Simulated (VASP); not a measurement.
Write the native input for VASP 6.6.1 that does the following.

* Task: single point
* Functional: PBE
* Potentials or basis: VASP PAW PBE potentials, release 64 (Cd, Ga_d)
* Cutoff: 520 eV
* k mesh: 16 × 16 × 16
* Occupations: gaussian, width 0.1 eV
* Spin: no spin polarisation
* Dipole correction: no
* Further INCAR settings: ALGO = Fast; EDIFF = 1e-06; NBANDS = 20

The structure of CdGa lies in POSCAR:

```
CdGa
1.0
    0.0000000000      3.1376364010      3.1376364010
    3.1376364010      0.0000000000      3.1376364010
    3.1376364010      3.1376364010      0.0000000000
Cd Ga
1 1
Direct
    0.0000000000      0.0000000000      0.0000000000
    0.2500000000      0.2500000000      0.2500000000
```

The input as run:

INCAR

```
PREC     = Accurate       # precision mode
ENCUT    = 520            # plane-wave cutoff, eV
EDIFF    = 1E-6           # SCF threshold, eV
ISMEAR   = 0              # smearing method
SIGMA    = 0.1            # smearing width, eV
LREAL    = F              # projectors in reciprocal space
LASPH    = T              # aspherical terms in the spheres
NELM     = 60             # most SCF steps
ALGO     = Fast           # electronic algorithm
ISIF     = 2              # what is computed and relaxed
LWAVE    = F              # write WAVECAR
LCHARG   = F              # write CHGCAR
GGA      = PE             # functional
NBANDS   = 20             # bands
```

KPOINTS

```
regular mesh
0
Gamma
  16 16 16
```

Potentials or basis: VASP PAW PBE potentials, release 64 (Cd, Ga_d).

Command:

```bash
$ cat potpaw_PBE.64/Cd/POTCAR potpaw_PBE.64/Ga_d/POTCAR > POTCAR
$ mpirun -np 1 vasp_std > vasp.out
```

It gave:

The pressure is 0.1 GPa and the band gap on the k mesh is zero (an odd number of electrons rules out a gap without spin polarisation).

It took 100 s on 1 thread of Intel Xeon 8481C (shared host), peak memory 0.34 GiB.
